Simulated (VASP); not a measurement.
A run of VASP 6.6.1 is set up as follows.

Contents of POSCAR:

```
BN
1.0
    2.5050000000      0.0000000000      0.0000000000
   -1.2525000000      2.1693936365      0.0000000000
    0.0000000000      0.0000000000     28.0000000000
B N
1 1
Direct
    0.3333333333      0.6666666667      0.5025535714
    0.6666666667      0.3333333333      0.4974464286
```

The input INCAR.step1:

```
  ALGO = Normal
  DIPOL = 0.5 0.5 0.500
  EDIFF = 1E-5
  ENCUT = 580
  GGA = PE
  GGA_COMPAT = F
  IDIPOL = 3
  ISMEAR = 0
  LASPH = T
  LCHARG = F
  LDIPOL = T
  LREAL = F
  LWAVE = T
  NBANDS = 11
  NELM = 120
  NELMDL = -8
  PREC = Accurate
  SIGMA = 0.02
```

File INCAR.step2:

```
  ALGO = Normal
  DIPOL = 0.5 0.5 0.500
  EDIFF = 1E-6
  ENCUT = 580
  GGA_COMPAT = F
  IDIPOL = 3
  ISIF = 2
  ISMEAR = 0
  ISTART = 1
  LASPH = T
  LCHARG = F
  LDIPOL = T
  LMIXTAU = T
  LREAL = F
  LWAVE = F
  METAGGA = R2SCAN
  NBANDS = 11
  NELM = 120
  PREC = Accurate
  SIGMA = 0.02
```

KPOINTS

```
k-points
0
Gamma
  12 12 1
```

Potentials or basis: VASP PAW PBE potentials, release 64 (B, N).

The run is started by

```bash
$ cat potpaw_PBE.64/B/POTCAR potpaw_PBE.64/N/POTCAR > POTCAR
$ cp INCAR.step1 INCAR
$ mpirun -np 1 vasp_std > vasp.out
$ cp INCAR.step2 INCAR
$ mpirun -np 1 vasp_std > vasp.out
```

(1) Estimate the band gap on the k mesh.

(2) Estimate the largest force.

Results:

(1) 4.82 eV, indirect (least direct gap 5.25 eV).

(2) 2.209 eV/Å.

Caveat: the PAW data sets were made with another functional, which shifts forces and pressure a little.

The r2SCAN single point behind this (2 atoms in its input) took 1.8 min of wall time on one MPI rank of AMD EPYC 9R45 (Zen 5). The host was shared, so the time is rough.
